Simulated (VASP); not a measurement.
**HfN: single point with PBE**

The system is HfN.

```xyz
2
Lattice="0.0000 2.2500 2.2500 2.2500 0.0000 2.2500 2.2500 2.2500 0.0000" Properties=species:S:1:pos:R:3 pbc="T T T"
Hf    0.0000    0.0000    0.0000
N     2.2500    2.2500    2.2500
```

```
Program             : VASP 6.6.1
Task                : single point
Functional          : PBE
Potentials or basis : VASP PAW PBE potentials, release 64 (Hf_pv, N)
Cutoff              : 600 eV
k mesh              : 8 × 8 × 8
Occupations         : gaussian, width 0.1 eV
Spin                : no spin polarisation
```

```
Pressure               : 6.6 GPa
Band gap on the k mesh : zero (an odd number of electrons rules out a gap without spin polarisation)
```

Levels at points of the mesh, in eV from the Fermi level:
| k point | band 6 | band 7 | band 8 | band 9 | band 10 | band 11 |
| --- | --- | --- | --- | --- | --- | --- |
| (0.00, 0.00, 0.00) | -3.03 | -3.03 | -0.35 | -0.35 | -0.35 | 1.92 |
| (0.50, 0.00, 0.00) | -6.23 | -6.23 | 3.34 | 3.77 | 3.77 | 4.50 |
| (0.50, 0.50, 0.00) | -3.86 | -3.69 | -3.69 | 4.16 | 5.62 | 5.62 |

It took 14 s on 1 thread of Intel Xeon 8481C, with other jobs on the host, peak memory 0.16 GiB.

Caveat: the cell stands under pressure; spin-orbit coupling is left out, which moves the levels of the heavy elements; an odd number of electrons without spin polarisation forces a metal; a magnetic or distorted state may lie lower.
